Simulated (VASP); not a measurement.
Input of a VASP 6.6.1 run:

File INCAR:

```
PREC = Accurate
ENCUT = 600
EDIFF = 1E-6
ISMEAR = 0
SIGMA = 0.05
LREAL = False
LASPH = True
NELM = 200
ALGO = Normal
ISIF = 2
LWAVE = False
LCHARG = False
ISPIN = 2
MAGMOM = 1.5 1.5 1.5 0
LORBIT = 11
LMAXMIX = 4
GGA = PS
IVDW = 13
NBANDS = 30
GGA_COMPAT = False
```

Contents of KPOINTS:

```
Automatic mesh
0
Gamma
  14 14 4
```

The input POSCAR:

```
Co3Ir
1.0
    2.6087873929      0.0000000000      0.0000000000
   -1.3043936964      2.2592761553      0.0000000000
    0.0000000000      0.0000000000      8.1268127673
Co Ir
3 1
Direct
    0.0000000000      0.0000000000      0.0000000000
    0.6666666667      0.3333333333      0.7616215100
    0.6666666667      0.3333333333      0.2383784900
    0.0000000000      0.0000000000      0.5000000000
```

Potentials or basis: VASP PAW PBE potentials, release 64 (Co, Ir).

Run with:

```sh
$ cat potpaw_PBE.64/Co/POTCAR potpaw_PBE.64/Ir/POTCAR > POTCAR
$ mpirun -np 1 vasp_std > vasp.out
```

**Question.** Estimate the net moment.

**Answer.** 5.17 μB per cell.

**Question.** Estimate the site moments.

**Answer.** Co +1.69, +1.66 (each value once); Ir +0.20 μB.

**Question.** Estimate the largest force.

**Answer.** 0.037 eV/Å.

**Question.** What does it give for the dispersion energy per atom?

**Answer.** -0.309 eV.

Stress tensor (GPa, compression positive):
```
-11.67   0.00   0.00
  0.00 -11.67   0.00
  0.00   0.00 -10.79
```

Caveat: the cell stands under tension; the PAW data sets were made with another functional, which shifts forces and pressure a little.

Cost: the PBEsol+D4 single point behind this (4 atoms in its input) took 7.8 min on one MPI rank of virtual AMD Turin. The host was shared, so the time is rough.
